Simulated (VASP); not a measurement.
Here is a VASP 6.6.1 calculation.

POSCAR

```
C
1.0
    3.4170282122      0.0000000000      0.0000000000
   -1.7085141061      2.9592332372      0.0000000000
    0.0000000000      0.0000000000      1.2758841250
C
1
Direct
    0.0000000000      0.0000000000      0.0000000000
```

File INCAR.step1:

```
SYSTEM = C
  ALGO = Normal
  EDIFF = 1E-5
  ENCUT = 660
  GGA = PE
  GGA_COMPAT = .FALSE.
  ISMEAR = 0
  LASPH = .TRUE.
  LCHARG = .FALSE.
  LREAL = .FALSE.
  LWAVE = .TRUE.
  NBANDS = 8
  NELM = 120
  PREC = Accurate
  SIGMA = 0.02
```

Contents of INCAR.step2:

```
SYSTEM = C
  ALGO = Normal
  EDIFF = 1E-6
  ENCUT = 660
  GGA_COMPAT = .FALSE.
  ISIF = 2
  ISMEAR = 0
  ISTART = 1
  LASPH = .TRUE.
  LCHARG = .FALSE.
  LMIXTAU = .TRUE.
  LREAL = .FALSE.
  LWAVE = .FALSE.
  METAGGA = R2SCAN
  NBANDS = 8
  NELM = 120
  PREC = Accurate
  SIGMA = 0.02
```

The input KPOINTS:

```
k-points
0
G
  9 9 20
  0 0 0
```

Potentials or basis: VASP PAW PBE potentials, release 64 (C).

Command:

```console
$ cat potpaw_PBE.64/C/POTCAR > POTCAR
$ cp INCAR.step1 INCAR
$ mpirun -np 1 vasp_std > vasp.out
$ cp INCAR.step2 INCAR
$ mpirun -np 1 vasp_std > vasp.out
```

(1) Predict the pressure.

(2) What does it give for the band gap on the k mesh?

Answers

(1) -0.3 GPa.

(2) zero (bands 2 and 3 overlap by 16.04 eV).

Caveat: the PAW data sets were made with another functional, which shifts forces and pressure a little.

Cost: the r2SCAN single point behind this took 51 s of wall time on one MPI rank of Intel Xeon 8481C. The host was shared with other jobs, which can slow a run.
